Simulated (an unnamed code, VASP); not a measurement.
# One calculation of HfTeSe, two programs

The input POSCAR:

```
HfTeSe
1.0
    3.8925222336      0.0000000000      0.0000000000
   -1.9462611168      3.3710231391      0.0000000000
    0.0000000000      0.0000000000     31.0796454928
Hf Se Te
1 1 1
Direct
    0.0000000000      0.0000000000      0.2935677811
    0.3333333333      0.6666666667      0.3402360157
    0.6666666667      0.3333333333      0.2349319811
```

Contents of INCAR.step1:

```
PREC     = Accurate       # precision mode
ENCUT    = 520            # plane-wave cutoff, eV
ISMEAR   = -1             # smearing method
SIGMA    = 0.02           # smearing width, eV
LREAL    = F              # projectors in reciprocal space
LASPH    = T              # aspherical terms in the spheres
NELM     = 60             # most SCF steps
LDIPOL   = T            
IDIPOL   = 3            
DIPOL    = 0.5 0.5 0.290
NBANDS   = 18             # bands
GGA      = PE             # functional
ALGO     = Normal         # electronic algorithm
EDIFF    = 1E-4           # SCF threshold, eV
LWAVE    = T              # write WAVECAR
LCHARG   = F              # write CHGCAR
```

File INCAR.step2:

```
PREC     = Accurate       # precision mode
ENCUT    = 520            # plane-wave cutoff, eV
EDIFF    = 1E-7           # SCF threshold, eV
ISMEAR   = -1             # smearing method
SIGMA    = 0.02           # smearing width, eV
LREAL    = F              # projectors in reciprocal space
LASPH    = T              # aspherical terms in the spheres
NELM     = 60             # most SCF steps
ALGO     = Normal         # electronic algorithm
ISIF     = 2              # what is computed and relaxed
LWAVE    = F              # write WAVECAR
LCHARG   = F              # write CHGCAR
LDIPOL   = T            
IDIPOL   = 3            
DIPOL    = 0.5 0.5 0.290
METAGGA  = R2SCAN         # meta-GGA
LMIXTAU  = T            
NBANDS   = 18             # bands
ISTART   = 1
```

KPOINTS

```
Automatic mesh
0
Gamma
  12 12 1
```

Input for the unnamed code:

```yaml
crystal:
  lattice:
    - [3.8925222336, 0.0, 0.0]
    - [-1.9462611168, 3.3710231391, 0.0]
    - [0.0, 0.0, 31.0796454928]
  atoms:
    - { symbol: Hf, position: [0.0, 0.0, 0.2935677811] }
    - { symbol: Se, position: [0.3333333333, 0.6666666667, 0.3402360157] }
    - { symbol: Te, position: [0.6666666667, 0.3333333333, 0.2349319811] }
  periodic: [true, true, false]
kpoints:
  mp_grid: { grid: [12, 12, 1] }
  band_path:
    path:
      - [0.0, 0.0, 0.0]
      - [0.5, 0.0, 0.0]
      - [0.3333333333, 0.3333333333, 0.0]
      - [0.0, 0.5, 0.0]
    npoints: 1
hamiltonian:
  xc: r2scan
scf:
  occupations: { method: fermi_dirac, width: 0.02 }
  n_extra_bands: 4
output:
  forces: true
  stress: true
  eigenvalues: true
```

Alike in both runs: task single point; functional r2SCAN; k mesh 12 × 12 × 1; occupations fermi-dirac, width 0.02 eV; no spin polarisation.

|  | VASP | unnamed code |
| --- | --- | --- |
| version | VASP 6.6.1 | unnamed code |
| potentials or method | VASP PAW PBE potentials, release 64 (Hf_pv, Se, Te) | plane waves, PAW |
| plane-wave cutoff (eV) | 520 | 500 |
| valence electrons in the cell | 22 | 58 |

The unnamed code gave:

| Quantity | Value |
| --- | --- |
| rms of the force components (eV/Å) | 0.001 |

Q: What did VASP give for the same quantities?

A: rms of the force components (eV/Å): 0.026.

VASP's potentials were made for PBE, not for r2SCAN. Atom by atom the forces differ by 0.026 eV/Å (rms over components). The functional is the same, so the differences come from potentials, cutoffs and numerics. VASP's potentials hold 22 valence electrons a cell and the unnamed code's 58, so a difference there can come from the potentials and not from the codes.

Spin-orbit coupling is off throughout.

Time and hardware:

- unnamed code: 22 s of wall time on 4 threads of an Arm Neoverse V1, started by `dft run input.yaml --threads 4 --pin off --max-ram 5529MiB --backend cpu --events-out ev --progress --plain --runs-dir out`.

Each run was timed once on a shared host, so it is rough. A time includes anything else that the run computed. The unnamed code was a development build.
